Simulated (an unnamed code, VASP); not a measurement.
## HC12: VASP beside the unnamed code

```
CELL_PARAMETERS angstrom
4.88927 0.00000 0.00000
-2.44463 6.77393 0.00000
0.00000 0.00000 22.76841
ATOMIC_POSITIONS crystal
C 0.40208 0.30416 0.17568
C 0.40208 0.80416 0.17568
C 0.90208 0.30416 0.17568
C 0.90208 0.80416 0.17568
C 0.16304 0.32608 0.20598
C 0.16304 0.82608 0.20598
C 0.66304 0.32608 0.20598
C 0.66304 0.82608 0.20598
C 0.18464 0.36928 0.26663
C 0.18464 0.86928 0.26663
C 0.68464 0.36928 0.26663
C 0.68464 0.86928 0.26663
C 0.44616 0.39233 0.29605
C 0.44616 0.89233 0.29605
C 0.94616 0.39233 0.29605
C 0.94616 0.89233 0.29605
C 0.47156 0.44313 0.35911
C 0.47156 0.94313 0.35911
C 0.97156 0.44313 0.35911
C 0.97156 0.94313 0.35911
C 0.23270 0.46540 0.38511
C 0.23270 0.96540 0.38511
C 0.73270 0.46540 0.38511
C 0.73270 0.96540 0.38511
H 0.23270 0.90160 0.44704
H 0.23270 0.02921 0.44704
```

Alike in both runs: task single point; functional LDA; k mesh 6 × 4 × 1; occupations gaussian, width 0.05 eV; no spin polarisation.

```csv
,VASP,unnamed code
version,VASP 6.6.1,unnamed code
potentials or method,"VASP PAW LDA potentials, release 64 (C, H)","scalar-relativistic, plane waves, PAW"
plane-wave cutoff (eV),520,420
valence electrons in the cell,98,98
```

The unnamed code gave:

* gap on the k mesh at the Fermi level (eV): none
* rms of the force components (eV/Å): 1.152
* work function, face that differs most (eV): 7.01

Estimate VASP's values.

gap on the k mesh at the Fermi level (eV): none; rms of the force components (eV/Å): 1.145; work function, face that differs most (eV): 7.01.

The unnamed code warns that its potentials were made for another functional, while VASP's fit it. LDA's correlation is that of Perdew and Zunger in VASP and of Perdew and Wang (1992) in the unnamed code. Atom by atom the forces differ by 0.024 eV/Å (rms over components). A gap of «none» marks a metal or a gap that the smearing closes.

Cost of the runs:

- unnamed code: 82 s of wall time on 2 threads of an Arm Neoverse N1, started by `dft run input.yaml --threads 2 --pin off --max-ram 6144MiB --backend cpu --events-out ev --progress --plain --runs-dir out`.

Each time is that of a single run on a shared host, so it is rough. A run may also have computed things that aren't shown. The unnamed code was a development build.
